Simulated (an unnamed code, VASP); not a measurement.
# Two plane-wave programs on ZrIBr

```
Zr Br I
1.0
     3.92132    0.00000    0.00000
    -1.96066    3.39596    0.00000
     0.00000    0.00000   32.00000
Zr Br I
1 1 1
Direct
  0.00000 0.00000 0.50000
  0.33333 0.66667 0.55752
  0.33333 0.66667 0.44248
```

Alike in both runs: task single point; functional PBE; dispersion D3(BJ); k mesh 6 × 6 × 1; occupations gaussian, width 0.1 eV; no spin polarisation.

|  | VASP | unnamed code |
| --- | --- | --- |
| version | VASP 6.6.1 | unnamed code |
| potentials or method | VASP PAW PBE potentials, release 64 (Zr_sv, Br, I) | scalar-relativistic, plane waves, PAW |
| plane-wave cutoff (eV) | 400 | 420 |
| valence electrons in the cell | 26 | 36 |

|  | VASP | unnamed code | unnamed code less VASP |
| --- | --- | --- | --- |
| gap on the k mesh at the Fermi level (eV) | 0.97 | 0.97 | 0.000 |
| least direct gap on the mesh (eV) | 1.06 | 1.07 | +0.002 |
| rms of the force components (eV/Å) | 0.436 | 0.437 | +0.0017 |

Atom by atom the forces differ by 0.002 eV/Å (rms over components). VASP's potentials hold 26 valence electrons a cell and the unnamed code's 36, so a difference there can come from the potentials and not from the codes.

Spin-orbit coupling is off throughout.
